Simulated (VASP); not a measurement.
Ca, 1 atom in the cell. The structure is cubic, space group Im-3m (No. 229). Conventional cell: a = 4.414 Å, b = 4.414 Å, c = 4.414 Å, α = 90.00°, β = 90.00°, γ = 90.00°. Ca (site symmetry m-3m) has 14 Ca at 3.82 to 4.41 Å within 5.0 Å. This isn't the form of Ca at room conditions, which is fcc.

```yaml
Program: VASP 6.6.1
Task: single point
Functional: PBE
Potentials_or_basis: VASP PAW PBE potentials, release 64 (Ca_sv)
Cutoff: 520 eV
k_mesh: 12 × 12 × 12
Occupations: fermi-dirac, width 0.0612256 eV
Spin: no spin polarisation
Dipole_correction: no
Further_INCAR_settings: ALGO = Normal; EDIFF = 1e-06; NBANDS = 11
```

Potentials or basis: VASP PAW PBE potentials, release 64 (Ca_sv).

Run with:

```sh
$ cat potpaw_PBE.64/Ca_sv/POTCAR > POTCAR
$ mpirun -np 1 vasp_std > vasp.out
```

Hardware: 1 thread of Intel(R) Xeon(R) 6975P-C (Granite Rapids), on a shared host.

Question: How long does it take, and how much memory?

Answer: Wall time 9.7 s on 1 thread of Intel(R) Xeon(R) 6975P-C (Granite Rapids), with other jobs on the host, peak memory 0.17 GiB. Counts: scf iterations 11, k points 72.
